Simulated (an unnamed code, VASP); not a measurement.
Ga3Te2O: VASP beside the unnamed code

```
CELL_PARAMETERS angstrom
4.24170 0.00000 0.00000
0.00000 5.02306 0.00000
0.00000 0.00000 7.09211
ATOMIC_POSITIONS crystal
Ga 0.00000 0.50000 0.83401
Ga 0.00000 0.50000 0.16599
Ga 0.50000 0.00000 0.00000
Te 0.00000 0.00000 0.00000
Te 0.50000 0.50000 0.00000
O 0.00000 0.00000 0.50000
```

Alike in both runs: task single point; functional PBE; k mesh 4 × 4 × 4; occupations gaussian, width 0.1 eV; no spin polarisation.

|  | VASP | unnamed code |
| --- | --- | --- |
| version | VASP 6.6.1 | unnamed code |
| potentials or method | VASP PAW PBE potentials, release 64 (Ga_d, Te, O) | scalar-relativistic, plane waves, PAW |
| plane-wave cutoff (eV) | 520 | 420 |
| valence electrons in the cell | 57 | 77 |

VASP gave:

| Item | Value |
| --- | --- |
| gap on the k mesh at the Fermi level (eV) | none |
| rms of the force components (eV/Å) | 2.179 |

Task: What did the unnamed code give for the same quantities?

Result: gap on the k mesh at the Fermi level (eV): none; rms of the force components (eV/Å): 2.166.

Atom by atom the forces differ by 0.013 eV/Å (rms over components). A gap of «none» marks a metal or a gap that the smearing closes. VASP's potentials hold 57 valence electrons a cell and the unnamed code's 77, so a difference there can come from the potentials and not from the codes.

The k mesh is coarse, so the values compare programs but aren't converged. Neither program's run includes spin-orbit coupling.

How long it took:

- unnamed code: 21 s of wall time on 1 thread of an Intel Xeon at 2.5 GHz (Skylake/Cascade Lake), started by `dft run input.yaml --threads 1 --pin off --max-ram 2560MiB --backend cpu --events-out ev --progress --plain --runs-dir out`.

Each run was timed once on a shared host, so it is rough. A run may also have computed things that aren't shown. The unnamed code was a development build. These times show the scale of the cost.
